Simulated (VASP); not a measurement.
**Re: relaxation of cell and atoms with PBEsol**

Re:

```
Re
1.0
     2.76534    0.00000    0.00000
    -1.38267    2.39485    0.00000
     0.00000    0.00000    4.47358
Re
2
Cartesian
  0.0000 1.5966 1.1184
  1.3827 0.7983 3.3552
```

```json
{
 "Program": "VASP 6.6.1",
 "Task": "relaxation of cell and atoms",
 "Functional": "PBEsol",
 "Potentials or basis": "VASP PAW PBE potentials, release 64 (Re)",
 "Cutoff": "600 eV",
 "k mesh": "18 × 18 × 10",
 "Occupations": "gaussian, width 0.1 eV",
 "Spin": "no spin polarisation",
 "Dipole correction": "no",
 "Further INCAR settings": "ALGO = Normal; EDIFF = 1e-07; IBRION = 2; EDIFFG = -0.005; NSW = 100; ISIF = 3"
}
```

```
Relaxed volume                        : 14.56 Å³/atom
Relaxed cell                          : a = 2.751 Å, b = 2.751 Å, c = 4.443 Å, α = 90.00°, β = 90.00°, γ = 120.00°
Space group after relaxing (to 0.1 Å) : P6_3/mmc (No. 194)
Energy gained by relaxing             : 5.4 meV/atom
Ionic steps                           : 9
Pressure after relaxing               : 0.0 GPa
Band gap on the k mesh                : zero (bands 7 and 8 overlap by 3.23 eV)
```

Step by step:
```tsv
step	energy change (eV)	largest force (eV/Å)	pressure (GPa)	volume (Å³)
1	0.0000	0.0000	-6.68	29.63
2	0.1979	0.0000	34.65	27.06
3	-0.0108	0.0000	-0.20	29.13
4	-0.0109	0.0000	-0.03	29.12
5	-0.0109	0.0000	0.11	29.11
6	-0.0109	0.0000	0.10	29.11
7	-0.0109	0.0000	0.11	29.11
8	-0.0109	0.0000	-0.33	29.14
9	-0.0109	0.0000	0.00	29.12
```

Final structure:
```
CELL_PARAMETERS angstrom
2.75089 0.00000 0.00000
-1.37544 2.38234 0.00000
0.00000 0.00000 4.44301
ATOMIC_POSITIONS crystal
Re 0.33333 0.66667 0.25000
Re 0.66667 0.33333 0.75000
```

Levels at points of the mesh, in eV from the Fermi level:
```
           k point  band 4  band 5  band 6  band 7  band 8  band 9  band 10  band 11
(0.00, 0.00, 0.00)   -1.60   -1.60   -0.74   -0.74    0.21    0.21     0.65     3.44
(0.50, 0.00, 0.00)   -1.96   -1.73   -1.38   -0.59    4.06    4.47     4.61     6.18
(0.00, 0.00, 0.50)   -2.40   -1.73   -1.73   -1.73   -1.73    2.61     2.61     2.61
(0.50, 0.00, 0.50)   -4.14    0.41    0.41    0.96    0.96    4.38     4.38     4.88
```

It took 4.3 min on 1 thread of Intel Xeon 8481C (shared host), peak memory 0.24 GiB.

Caveat: the PAW data sets were made with another functional, which shifts forces and pressure a little; spin-orbit coupling is left out, which moves the levels of the heavy elements.
